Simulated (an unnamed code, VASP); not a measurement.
# Two plane-wave programs on HBr

```
CELL_PARAMETERS angstrom
0.00000 2.82000 3.03150
2.77750 0.00000 3.03150
2.77750 2.82000 0.00000
ATOMIC_POSITIONS crystal
H 0.00000 0.00000 0.00000
Br 0.50000 0.50000 0.50000
```

Alike in both runs: task relaxation of cell and atoms; functional PBEsol; k mesh 9 × 9 × 9; occupations fermi-dirac, width 0.02 eV; no spin polarisation.

|  | VASP | unnamed code |
| --- | --- | --- |
| version | VASP 6.6.1 | unnamed code |
| potentials or method | VASP PAW PBE potentials, release 64 (H, Br) | PAW with the unnamed code's default frozen-core files, scalar-relativistic |
| plane-wave cutoff (eV) | 600 | 420 |
| valence electrons in the cell | 8 | 8 |

|  | VASP | unnamed code | unnamed code less VASP |
| --- | --- | --- | --- |
| relaxed volume (Å³/atom) | 23.44 | 24.85 | +1.406 |
| relaxed length of the cell vector where the two differ most in proportion (Å) | 5.294 | 5.452 | +0.1580 |

VASP's potentials were made for PBE, not for PBEsol. One of these differences is far larger than is usual between the two programs; its cause wasn't traced.

How long it took:

|  | VASP | unnamed code |
| --- | --- | --- |
| wall time | not given | 56 s |
| run on | 1 core | 1 thread |
| processor | Intel Xeon Platinum 8488C (Sapphire Rapids) | Intel Xeon Platinum 8259CL (Skylake/Cascade Lake) |
| launch command | `mpirun -np 1 vasp_std > vasp.out` | `dft run input.yaml --threads 1 --pin off --max-ram 2048MiB --backend cpu --events-out ev --progress --plain --runs-dir out` |

Each time is that of a single run on a host shared with other jobs, which can slow it. The unnamed code's time covers its whole relaxation, of 25 steps. The unnamed code was a development build.
